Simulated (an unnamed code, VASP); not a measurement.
BaO in VASP and in the unnamed code

INCAR

```
SYSTEM = BaO
PREC     = Accurate       ! precision mode
ENCUT    = 1340           ! plane-wave cutoff, eV
EDIFF    = 1E-7           ! SCF threshold, eV
ISMEAR   = 0              ! smearing method
SIGMA    = 0.02           ! smearing width, eV
LREAL    = .FALSE.        ! projectors in reciprocal space
LASPH    = .TRUE.         ! aspherical terms in the spheres
NELM     = 120            ! most SCF steps
ALGO     = Normal         ! electronic algorithm
ISIF     = 3              ! what is computed and relaxed
LWAVE    = .FALSE.        ! write WAVECAR
LCHARG   = .FALSE.        ! write CHGCAR
GGA      = PE             ! functional
IVDW     = 12             ! dispersion correction
IBRION   = 2              ! ionic algorithm
NSW      = 70             ! ionic steps
EDIFFG   = -0.005         ! ionic threshold
GGA_COMPAT= .FALSE.      
NELMIN   = 4
```

KPOINTS

```
regular mesh
0
G
  8 8 8
  0 0 0
```

POSCAR

```
BaO
1.0
    0.0000000000      2.7866632389      2.7866632389
    2.7866632389      0.0000000000      2.7866632389
    2.7866632389      2.7866632389      0.0000000000
Ba O
1 1
Direct
    0.0000000000      0.0000000000      0.0000000000
    0.5000000000      0.5000000000      0.5000000000
```

Input for the unnamed code:

```yaml
crystal:
  lattice:
    - [0.0, 2.7866632389, 2.7866632389]
    - [2.7866632389, 0.0, 2.7866632389]
    - [2.7866632389, 2.7866632389, 0.0]
  atoms:
    - { symbol: Ba, position: [0.0, 0.0, 0.0] }
    - { symbol: O, position: [0.5, 0.5, 0.5] }
basis:
  ecutwfc: 420
kpoints:
  mp_grid: { grid: [8, 8, 8] }
hamiltonian:
  xc: pbe
  dispersion: d3bj
scf:
  occupations: { method: gaussian, width: 0.02 }
output:
  forces: true
  stress: true
  eigenvalues: true
relax:
  adjacent_minimum: "off"
  f_tol: 0.005
  max_steps: 50
  cell: { stress_tol: 0.05 }
```

Alike in both runs: task relaxation of cell and atoms; functional PBE; dispersion D3(BJ); k mesh 8 × 8 × 8; occupations gaussian, width 0.02 eV; no spin polarisation.

```csv
,VASP,unnamed code
version,VASP 6.6.1,unnamed code
potentials or method,"VASP PAW PBE potentials, release 64 (Ba_sv, O_h)","scalar-relativistic, plane waves, PAW"
plane-wave cutoff (eV),1340,420
valence electrons in the cell,16,16
```

|  | VASP | unnamed code | unnamed code less VASP |
| --- | --- | --- | --- |
| gap on the k mesh at the Fermi level, each at its own relaxed structure (eV) | 2.03 | 2.02 | -0.008 |
| relaxed volume (Å³/atom) | 21.59 | 21.12 | -0.464 |
| relaxed length of the cell vector where the two differ most in proportion (Å) | 3.938 | 3.909 | -0.0284 |

Neither program's run includes spin-orbit coupling.

Run times:

|  | VASP | unnamed code |
| --- | --- | --- |
| wall time | not given | 6.1 s |
| run on | 1 core | 1 thread |
| processor | AMD EPYC 7571 | Intel Xeon Platinum 8559C (Emerald Rapids) |
| launch command | `mpirun -np 1 vasp_std > vasp.out` | `dft run input.yaml --threads 1 --pin off --max-ram 2560MiB --backend cpu --events-out ev --progress --plain --runs-dir out` |

Each run was timed once on a host shared with other jobs, which can slow it. The unnamed code's time covers its whole relaxation, of 7 steps. The unnamed code was a development build.
